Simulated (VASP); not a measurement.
TaSb (CsCl type), 2 atoms in the cell. It takes space group Pm-3m (No. 221, cubic). Conventional cell: a = 3.124 Å, b = 3.124 Å, c = 3.124 Å, α = 90.00°, β = 90.00°, γ = 90.00°. Ta (site symmetry m-3m) has 8 Sb at 2.71 Å and 6 Ta at 3.12 Å within 3.6 Å. Sb (site symmetry m-3m) has 8 Ta at 2.71 Å and 6 Sb at 3.12 Å within 3.6 Å. 

| Item | Value |
| --- | --- |
| Program | VASP 6.6.1 |
| Task | single point |
| Functional | PBE |
| Potentials or basis | VASP PAW PBE potentials, release 64 (Ta_pv, Sb) |
| Cutoff | 520 eV |
| k mesh | 13 × 13 × 13 |
| Occupations | fermi-dirac, width 0.05 eV |
| Spin | no spin polarisation |
| Dipole correction | no |
| Further INCAR settings | ALGO = Normal; EDIFF = 1e-06; NBANDS = 15 |

Potentials or basis: VASP PAW PBE potentials, release 64 (Ta_pv, Sb).

Launch:

```sh
$ cat potpaw_PBE.64/Ta_pv/POTCAR potpaw_PBE.64/Sb/POTCAR > POTCAR
$ mpirun -np 1 vasp_std > vasp.out
```

Hardware: 1 thread of Intel(R) Xeon(R) Processor (Emerald Rapids), on a shared host.

Q: Estimate the wall time of this run.

A: It took 15 s on 1 thread of Intel(R) Xeon(R) Processor (Emerald Rapids) (shared host), peak memory 0.17 GiB. Counts: scf iterations 11, k points 84.
